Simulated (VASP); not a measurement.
# NiW7S16 (a cell with a defect) in VASP: notebook

Runs on NiW7S16 (a cell with a defect). Level: PBEsol+U. Tasks: relaxation of the atoms, single point.

All numbers are computed with VASP 6.6.1; they aren't measurements. Logs are shortened: lines on timing, memory, paths and dates and some standing lists are left out, and cuts for length are marked.

## (1) The cell of the first run

The cell holds a defect, 24 atoms: a = 6.306 Å, b = 6.306 Å, c = 12.323 Å, α = 90.00°, β = 90.00°, γ = 120.00°.

## (2) Relaxation of the atoms, PBEsol+U, collinear spin, ferromagnetic start (atoms moved at random)

Contents of INCAR:

```
SYSTEM = NiW7S16
ALGO = Normal ; EDIFF = 1E-5
EDIFFG = -0.03 ; ENCUT = 350
GGA = PS ; IBRION = 2
ISIF = 2 ; ISMEAR = 0
ISPIN = 2 ; ISYM = 0
KPAR = 4 ; LASPH = .TRUE.
LCHARG = .FALSE. ; LDAU = .TRUE.
LDAUJ = 0 0 0 ; LDAUL = 2 -1 -1
LDAUPRINT = 1 ; LDAUTYPE = 2
LDAUU = 5 0 0 ; LMAXMIX = 4
LORBIT = 11 ; LREAL = Auto
LWAVE = .FALSE. ; MAGMOM = 4 0 0 0 0 0 0 0 0 0 0 0 0 0 0 0 0 0 0 0 0 0 0 0
NELM = 120 ; NSW = 60
NUPDOWN = 4 ; PREC = Accurate
SIGMA = 0.03
```

Contents of KPOINTS:

```
k-points
0
G
  3 3 2
  0 0 0
```

Contents of POSCAR:

```
NiW7S16
1.0
    6.3064000000      0.0000000000      0.0000000000
   -3.1532000000      5.4615026064      0.0000000000
    0.0000000000      0.0000000000     12.3230000000
Ni W S
1 7 16
Direct
    0.1741700000      0.3394660000      0.2501290000
    0.1660420000      0.8369630000      0.2478290000
    0.6687480000      0.3245940000      0.2507190000
    0.6639930000      0.8383010000      0.2492630000
    0.3429080000      0.1726730000      0.7493450000
    0.3296130000      0.6632780000      0.7473910000
    0.8327850000      0.1692110000      0.7500780000
    0.8234900000      0.6560310000      0.7507120000
    0.1701730000      0.3387730000      0.6243420000
    0.1713720000      0.8308990000      0.6216590000
    0.6564450000      0.3266510000      0.6215030000
    0.6655260000      0.8391850000      0.6201220000
    0.3357980000      0.1685910000      0.1260830000
    0.3442650000      0.6680620000      0.1214560000
    0.8291910000      0.1651010000      0.1242550000
    0.8425810000      0.6745210000      0.1181690000
    0.1664800000      0.3348340000      0.8749440000
    0.1553200000      0.8303200000      0.8794760000
    0.6598710000      0.3366280000      0.8777560000
    0.6686750000      0.8289550000      0.8779920000
    0.3298300000      0.1623870000      0.3793690000
    0.3319590000      0.6688190000      0.3757670000
    0.8357330000      0.1690500000      0.3746090000
    0.8323380000      0.6687840000      0.3777030000
```

Potentials or basis: VASP PAW PBE potentials, release 64 (Ni, W_sv, S).

The run is started by

```
$ cat potpaw_PBE.64/Ni/POTCAR potpaw_PBE.64/W_sv/POTCAR potpaw_PBE.64/S/POTCAR > POTCAR
$ mpirun -np 4 vasp_std > vasp.out
```

OUTCAR:

```text
SYSTEM = NiW7S16
   EDIFF = 1E-5
   EDIFFG = -0.03
   ENCUT = 350
   GGA = PS
   IBRION = 2
   ISIF = 2
   ISMEAR = 0
   ISPIN = 2
   ISYM = 0
   LASPH = .TRUE.
   LORBIT = 11
   LREAL = Auto
   NELM = 120
   NSW = 60
   NUPDOWN = 4
   PREC = Accurate

 ion  position               nearest neighbor table
   1  0.174  0.339  0.250-  22 2.37  13 2.37  14 2.40  23 2.40  21 2.42  15 2.44   4 3.12   3 3.14
                             2 3.14   2 3.16   3 3.17   4 3.19
   2  0.166  0.837  0.248-  13 2.35  16 2.38  21 2.41  22 2.41  24 2.43  14 2.45   3 3.12   4 3.14
                             1 3.14   1 3.16   4 3.17   3 3.18
   3  0.669  0.325  0.251-  23 2.33  15 2.34  13 2.38  21 2.44  24 2.45  16 2.51   4 3.05   2 3.12
                             1 3.14   1 3.17   2 3.18   4 3.25
   4  0.664  0.838  0.249-  14 2.35  15 2.36  23 2.38  22 2.39  24 2.43  16 2.47   3 3.05   1 3.12
                             2 3.14   2 3.17   1 3.19   3 3.25
   5  0.343  0.173  0.749-  11 2.33  19 2.35   9 2.41  17 2.41  10 2.44  18 2.47   8 3.04   7 3.10
                             6 3.14   6 3.17   7 3.21   8 3.27
   6  0.330  0.663  0.747-   9 2.33  10 2.36  17 2.39  12 2.41  20 2.45  18 2.47   7 3.12   5 3.14
                             8 3.14   8 3.17   5 3.17   7 3.18
   7  0.833  0.169  0.750-  17 2.39   9 2.41  12 2.41  11 2.42  19 2.44  20 2.44   8 3.10   5 3.10
                             6 3.12   6 3.18   5 3.21   8 3.21
   8  0.823  0.656  0.751-  19 2.34  20 2.38  11 2.40  18 2.41  12 2.46  10 2.48   5 3.04   7 3.10
                             6 3.14   6 3.17   7 3.21   5 3.27
   9  0.170  0.339  0.624-   6 2.33   7 2.41   5 2.41
  10  0.171  0.831  0.622-   6 2.36   5 2.44   8 2.48
  11  0.656  0.327  0.622-   5 2.33   8 2.40   7 2.42
  12  0.666  0.839  0.620-   7 2.41   6 2.41   8 2.46
  13  0.336  0.169  0.126-   2 2.35   1 2.37   3 2.38
  14  0.344  0.668  0.121-   4 2.35   1 2.40   2 2.45
[... 8 lines left out ...]
  23  0.836  0.169  0.375-   3 2.33   4 2.38   1 2.40
  24  0.832  0.669  0.378-   2 2.43   4 2.43   3 2.45

IMPORTANT INFORMATION: All symmetrisations will be switched off!
NOSYMM: (Re-)initialisation of all symmetry stuff for point group C_1.

----------------------------------------------------------------------------------------

                                     Primitive cell

  volume of cell :     424.4339

  direct lattice vectors                    reciprocal lattice vectors
     6.306400000  0.000000000  0.000000000     0.158569073  0.091549897  0.000000000
    -3.153200000  5.461502606  0.000000000     0.000000000  0.183099794  0.000000000
     0.000000000  0.000000000 12.323000000     0.000000000  0.000000000  0.081149071

  length of vectors
     6.306400000  6.306400000 12.323000000     0.183099794  0.183099794  0.081149071

  position of ions in fractional coordinates (direct lattice)
     0.174170000  0.339466000  0.250129000
[... 478 lines left out ...]
  o =  0.9525  v = -0.0265  0.0066  0.9983 -0.0050 -0.0512  0.0000  0.0000  0.0000  0.0000  0.0000      0.0000  0.0000  0.0000  0.0000  0.0000  0.0000  0.0000  0.0000  0.0000  0.0000
  o =  0.9666  v =  0.9659 -0.0036  0.0388  0.0012  0.2559  0.0000  0.0000  0.0000  0.0000  0.0000      0.0000  0.0000  0.0000  0.0000  0.0000  0.0000  0.0000  0.0000  0.0000  0.0000
  o =  0.9671  v =  0.2575  0.0018 -0.0427  0.0011 -0.9653  0.0000  0.0000  0.0000  0.0000  0.0000      0.0000  0.0000  0.0000  0.0000  0.0000  0.0000  0.0000  0.0000  0.0000  0.0000
  o =  1.0053  v =  0.0008 -0.2239 -0.0035 -0.9746 -0.0011  0.0000  0.0000  0.0000  0.0000  0.0000      0.0000  0.0000  0.0000  0.0000  0.0000  0.0000  0.0000  0.0000  0.0000  0.0000
  o =  1.0062  v = -0.0035 -0.9746  0.0073  0.2239 -0.0028  0.0000  0.0000  0.0000  0.0000  0.0000      0.0000  0.0000  0.0000  0.0000  0.0000  0.0000  0.0000  0.0000  0.0000  0.0000

--------------------------------------- Ionic step       12  -------------------------------------------

 number of electron     204.0000014 magnetization       4.0000002

 Free energy of the ion-electron system (eV)
  ---------------------------------------------------
  ext. energy  EPLUGINS =         0.00000000
  ---------------------------------------------------
  free energy    TOTEN  =      -186.96436547 eV

  energy without entropy =     -186.96327970  energy(sigma->0) =     -186.96382259

 E-fermi :   6.8297     XC(G=0): -11.0378

 val. band max:        7.2172807319   @ k =   0.0000   0.0000   0.5000
 cond. band min:       6.8299725758   @ k =   0.0000   0.0000   0.5000
 fundamental gap:     -0.3873081561
 Fermi energy:         7.2777539486

 spin component 1

 k-point     1 :       0.0000    0.0000    0.0000
  band No.  band energies     occupation
      1     -67.6246      1.00000
      2     -67.6118      1.00000
      3     -67.6030      1.00000
      4     -67.4272      1.00000
      5     -67.4085      1.00000
      6     -67.4076      1.00000
[... 1159 lines left out ...]
    113       9.0479      0.00000
    114       9.3397      0.00000
 Fermi energy:         6.8296915072

 spin component 2

 k-point     1 :       0.0000    0.0000    0.0000
  band No.  band energies     occupation
      1     -67.4974      1.00000
      2     -67.4835      1.00000
      3     -67.4816      1.00000
      4     -67.4221      1.00000
      5     -67.4034      1.00000
      6     -67.4030      1.00000
[... 1159 lines left out ...]
    113       9.2548      0.00000
    114       9.3643      0.00000
 [bands above 114 left out]

------------------------ aborting loop because EDIFF is reached ----------------------------------------

  FORCE on cell =-STRESS in cart. coord.  units (eV):
  Direction    XX          YY          ZZ          XY          YZ          ZX
  --------------------------------------------------------------------------------------
  -------------------------------------------------------------------------------------
  Total        1.8669651      2.0664129      0.3685170     -0.0498351      0.0172260     -0.1404774
  in kB        7.0475259      7.8004126      1.3910990     -0.1881204      0.0650255     -0.5302820
  external PRESSURE =       5.4130125 kB  Pullay stress =       0.0000000 kB
[... 39 lines left out ...]
  FREE ENERGIE OF THE ION-ELECTRON SYSTEM (eV)
  ---------------------------------------------------
  free  energy   TOTEN  =      -186.9643654746 eV

  energy  without entropy=     -186.9632796965  energy(sigma->0) =     -186.96382259

 reached required accuracy - stopping structural energy minimisation

 total charge

# of ion       s       p       d       tot
------------------------------------------
    1        0.380   0.498   8.443   9.321
    2        2.341   6.339   3.379  12.059
    3        2.341   6.339   3.381  12.061
    4        2.341   6.339   3.380  12.060
    5        2.325   6.338   3.414  12.077
    6        2.325   6.338   3.414  12.077
[... 16 lines left out ...]
   23        1.358   2.327   0.000   3.684
   24        1.356   2.335   0.000   3.691
--------------------------------------------------
tot         38.394  82.242  32.235 152.871

 magnetization (x)

# of ion       s       p       d       tot
------------------------------------------
    1        0.010   0.004   1.320   1.334
    2        0.005   0.010   0.268   0.284
    3        0.005   0.010   0.246   0.261
    4        0.005   0.010   0.259   0.275
    5        0.000   0.000   0.009   0.009
    6        0.000   0.000   0.009   0.009
[... 16 lines left out ...]
   23        0.009   0.155   0.000   0.164
   24        0.000   0.010   0.000   0.010
--------------------------------------------------
tot          0.085   0.987   2.136   3.208
```

CONTCAR:

```text
NiW7S16
   1.00000000000000
     6.3064000000000000    0.0000000000000000    0.0000000000000000
    -3.1532000000000000    5.4615026063999998    0.0000000000000000
     0.0000000000000000    0.0000000000000000   12.3230000000000004
  Ni              W               S
     1     7    16
Direct
     0.1701332817048739    0.3367371071768500    0.2497707475259187
     0.1712077174938457    0.8353138204299890    0.2496107401948194
     0.6662311401554478    0.3315184007812072    0.2497194117937703
     0.6657642626001783    0.8354948637711430    0.2494660530531108
     0.3312262664211468    0.1661146879105503    0.7495887725907366
     0.3315839704175750    0.6662810608292049    0.7496161577746279
[... 16 lines left out ...]
     0.8392867436301552    0.1697441397640737    0.3739748026407977
     0.8348417806042000    0.6681231112491881    0.3752255685231358

  0.00000000E+00  0.00000000E+00  0.00000000E+00
  0.00000000E+00  0.00000000E+00  0.00000000E+00
  0.00000000E+00  0.00000000E+00  0.00000000E+00
  0.00000000E+00  0.00000000E+00  0.00000000E+00
  0.00000000E+00  0.00000000E+00  0.00000000E+00
  0.00000000E+00  0.00000000E+00  0.00000000E+00
[... 16 lines left out ...]
  0.00000000E+00  0.00000000E+00  0.00000000E+00
  0.00000000E+00  0.00000000E+00  0.00000000E+00
```

Run time: 34 min. Hardware: 4 MPI ranks of Intel Xeon Platinum 8488C (Sapphire Rapids), shared host; peak memory 0.69 GiB.

What came out:

```yaml
Free_energy: -186.9644 eV
Energy_gained_by_relaxing: 21.7 meV/atom
Ionic_steps: 12
Pressure_after_relaxing: 0.5 GPa
Largest_force_after_relaxing: 0.027 eV/Å
Net_moment: 4.00 μB per cell
Site_moments: Ni +1.33; W +0.28, +0.26, +0.01, +0.02 (each value once); S +0.00, +0.16, +0.17, +0.01 (each value once) μB
Valence_electrons_inside_the_program's_atomic_spheres: Ni 9.32; W 12.06, 12.08, 12.07 (each value once); S 3.70, 3.69, 3.68 (each value once)
```

Forces on the atoms (eV/Å):
```
Ni  -0.003 -0.002 -0.007
W   -0.009  0.013 -0.007
W    0.016 -0.006 -0.005
W   -0.007 -0.003  0.001
W    0.005  0.000  0.001
W   -0.002  0.004  0.001
W    0.003 -0.009 -0.001
W    0.005  0.006  0.002
S   -0.004 -0.009  0.013
S    0.001  0.006  0.001
S    0.010  0.011 -0.003
S    0.004  0.001  0.007
S    0.015 -0.008 -0.003
S    0.016 -0.006  0.011
S   -0.012 -0.009  0.007
S    0.014  0.008  0.010
S   -0.010 -0.006 -0.002
S    0.002  0.006 -0.010
S    0.008  0.002  0.000
S   -0.004  0.001 -0.007
S   -0.009  0.004 -0.012
S   -0.009  0.010  0.004
S   -0.026  0.001 -0.008
S   -0.004 -0.011  0.003
```

Stress tensor (GPa, compression positive):
```
 0.70 -0.02 -0.05
-0.02  0.78  0.01
-0.05  0.01  0.14
```

Step by step:
| step | energy change (eV) | largest force (eV/Å) | pressure (GPa) |
| --- | --- | --- | --- |
| 1 | 0.0000 | 2.2771 | -0.40 |
| 2 | -0.3546 | 1.5088 | 0.10 |
| 3 | -0.4317 | 0.5991 | -0.29 |
| 4 | -0.5021 | 0.2814 | 0.47 |
| 5 | -0.5055 | 0.3085 | 0.66 |
| 6 | -0.5160 | 0.1987 | 0.66 |
| 7 | -0.5164 | 0.1218 | 0.71 |
| 8 | -0.5195 | 0.0801 | 0.53 |
| 9 | -0.5195 | 0.0730 | 0.52 |
| 10 | -0.5205 | 0.0391 | 0.43 |
| 11 | -0.5206 | 0.0454 | 0.47 |
| 12 | -0.5210 | 0.0273 | 0.54 |

Final structure:
```xyz
24
Lattice="6.3064 0.0000 0.0000 -3.1532 5.4615 0.0000 0.0000 0.0000 12.3230" Properties=species:S:1:pos:R:3 pbc="T T T"
Ni    0.0111    1.8391    3.0779
W    -1.5542    4.5621    3.0760
W     3.1562    1.8106    3.0773
W     1.5641    4.5631    3.0742
W     1.5651    0.9072    9.2372
W    -0.0098    3.6389    9.2375
W     4.7199    0.9091    9.2374
W     3.1421    3.6378    9.2372
S    -0.0100    1.8196    7.6726
S    -1.5866    4.5480    7.6721
S     3.1415    1.8157    7.6720
S     1.5654    4.5503    7.6716
S     1.5611    0.9277    1.5440
S     0.0029    3.6362    1.5295
S     4.7532    0.9299    1.5420
S     3.1565    3.6466    1.5267
S    -0.0093    1.8193   10.8014
S    -1.5868    4.5482   10.8032
S     3.1415    1.8164   10.8028
S     1.5663    4.5504   10.8032
S     1.5700    0.9216    4.6171
S     0.0074    3.6303    4.6158
S     4.7576    0.9271    4.6085
S     3.1581    3.6490    4.6239
```

Eigenvalues of the final occupation matrices:
| site | spin | trace | eigenvalues |
| --- | --- | --- | --- |
| site 1 d | 1 | 4.90 | 0.95 0.97 0.97 1.01 1.01 |
| site 1 d | 2 | 3.58 | 0.48 0.49 0.84 0.86 0.91 |

Caveat: the k points lie up to 0.38 Å⁻¹ apart; the cell differs from its parent crystal (atoms moved at random); the PAW data sets were made with another functional, which shifts forces and pressure a little; spin-orbit coupling is left out, which moves the levels of the heavy elements; the total moment is fixed, so each spin has its own Fermi level.

[end of part 1 of 3]
